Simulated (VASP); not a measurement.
Sn2Te: single point with PBE

Crystal: Sn2Te.

```
Sn Te
1.0
     5.49871    0.00000    0.00000
    -2.74936    4.76203    0.00000
     0.00000    0.00000    3.35277
Sn Te
2 1
Direct
  0.00000 0.00000 0.50000
  0.33333 0.66667 0.00000
  0.66667 0.33333 0.50000
```

The cell was generated, and may not be a known phase.

| Item | Value |
| --- | --- |
| Program | VASP 6.6.1 |
| Task | single point |
| Functional | PBE |
| Potentials or basis | VASP PAW PBE potentials, release 64 (Sn_d, Te) |
| Cutoff | 500 eV |
| k mesh | 4 × 4 × 6 |
| Occupations | gaussian, width 0.2 eV |
| Spin | no spin polarisation |

- Pressure: -0.2 GPa
- Band gap on the k mesh: zero (bands 17 and 18 overlap by 2.68 eV)

Stress tensor (GPa, compression positive):
```
-0.47  0.00  0.00
 0.00 -0.47  0.00
 0.00  0.00  0.32
```

Levels at points of the mesh, in eV from the Fermi level:
```csv
k point,band 14,band 15,band 16,band 17,band 18,band 19,band 20,band 21
"(0.00, 0.00, 0.00)",-3.78,-3.78,-2.37,-2.37,1.01,5.10,5.55,5.82
"(0.50, 0.00, 0.00)",-4.94,-0.89,0.27,1.26,1.53,2.41,3.04,4.42
"(0.00, 0.00, 0.50)",-2.86,-2.29,-2.29,-1.17,-0.86,0.68,0.68,1.13
"(0.50, 0.00, 0.50)",-4.68,-3.10,-2.87,-2.24,0.06,1.11,3.34,3.41
```

Wall time 21 s on 1 thread of Intel Xeon 8481C, with other jobs on the host, peak memory 0.2 GiB.

Caveat: spin-orbit coupling is left out, which moves the levels of the heavy elements.
